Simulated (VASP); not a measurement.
Input of a VASP 6.6.1 run:

POSCAR

```
Li
1.0
    3.1110021516      0.0000000000      0.0000000000
   -1.5555010758      2.5864386187      0.0000000000
    0.0000000000      0.0000000000      5.0930000000
Li
2
Direct
    0.3333333333      0.6666666667      0.2500000000
    0.6666666667      0.3333333333      0.7500000000
```

INCAR.step1

```
SYSTEM = Li
ALGO = Normal
EDIFF = 1E-4
ENCUT = 520
GGA = PE
ISMEAR = 0
LASPH = .True.
LCHARG = .False.
LREAL = .False.
LWAVE = .True.
NBANDS = 10
NELM = 60
PREC = Accurate
SIGMA = 0.15
```

INCAR.step2

```
SYSTEM = Li
ALGO = Normal
EDIFF = 1E-6
ENCUT = 520
ISIF = 2
ISMEAR = 0
ISTART = 1
LASPH = .True.
LCHARG = .False.
LMIXTAU = .True.
LREAL = .False.
LWAVE = .False.
METAGGA = R2SCAN
NBANDS = 10
NELM = 60
PREC = Accurate
SIGMA = 0.15
```

The input KPOINTS:

```
k-points
0
Gamma
  18 18 10
  0 0 0
```

Potentials or basis: VASP PAW PBE potentials, release 64 (Li_sv).

Command:

```console
$ cat potpaw_PBE.64/Li_sv/POTCAR > POTCAR
$ cp INCAR.step1 INCAR
$ mpirun -np 1 vasp_std > vasp.out
$ cp INCAR.step2 INCAR
$ mpirun -np 1 vasp_std > vasp.out
```

What does it give for the band gap on the k mesh?

Zero (bands 3 and 4 overlap by 5.09 eV).

What does it give for the largest force?

0.015 eV/Å.

Forces in eV/Å, atoms in the order of the input:
```
Li   0.000 -0.015  0.000
Li   0.000  0.015  0.000
```

Caveat: the cell differs from its parent crystal (strain -0.0400 x Voigt [0, 1, 0, 0, 0, 0]); the PAW data sets were made with another functional, which shifts forces and pressure a little.

The r2SCAN single point behind this (2 atoms in its input) needed 6.4 min of wall time on one MPI rank of Intel Xeon Platinum 8488C (Sapphire Rapids). The host was shared, so the time is rough.
